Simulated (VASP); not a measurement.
A run of VASP 6.6.1 is set up as follows.

File POSCAR:

```
NaCl
1.0
    0.0000000000      2.8009167070      2.8009167070
    2.8009167070      0.0000000000      2.8009167070
    2.8009167070      2.8009167070      0.0000000000
Na Cl
1 1
Direct
    1.0000000000      0.0000000000      0.0000000000
    0.5000000000      0.5000000000      0.5000000000
```

The input INCAR.step1:

```
SYSTEM = NaCl
PREC = Accurate
ENCUT = 520
EDIFF = 1E-5
ISMEAR = 0
SIGMA = 0.01
LREAL = .False.
LASPH = .True.
NELM = 80
ALGO = Normal
ISIF = 2
LWAVE = .True.
NBANDS = 14
GGA = PE
```

File INCAR.step2:

```
SYSTEM = NaCl
PREC = Accurate
ENCUT = 520
EDIFF = 1E-7
ISMEAR = 0
SIGMA = 0.01
LREAL = .False.
LASPH = .True.
NELM = 80
ALGO = Normal
ISIF = 2
LWAVE = .False.
LCHARG = .True.
GGA = PE
LHFCALC = .True.
HFSCREEN = 0.2079
PRECFOCK = Normal
LELF = .True.
LVHAR = .True.
NBANDS = 14
ISTART = 1
```

KPOINTS

```
Automatic mesh
0
Gamma
  6 6 6
  0 0 0
```

Potentials or basis: VASP PAW PBE potentials, release 64 (Na_pv, Cl).

Launch:

```console
$ cat potpaw_PBE.64/Na_pv/POTCAR potpaw_PBE.64/Cl/POTCAR > POTCAR
$ cp INCAR.step1 INCAR
$ mpirun -np 1 vasp_std > vasp.out
$ cp INCAR.step2 INCAR
$ mpirun -np 1 vasp_std > vasp.out
```

Task: Estimate the band gap on the k mesh.

Result: 6.56 eV.

Task: Estimate the pressure.

Result: 0.8 GPa.

Caveat: the PAW data sets were made with another functional, which shifts forces and pressure a little.

Time and hardware: the HSE06 single point behind this (2 atoms in its input) took 19 min of wall time on one MPI rank of Intel Xeon (Emerald Rapids). The host was shared with other jobs.
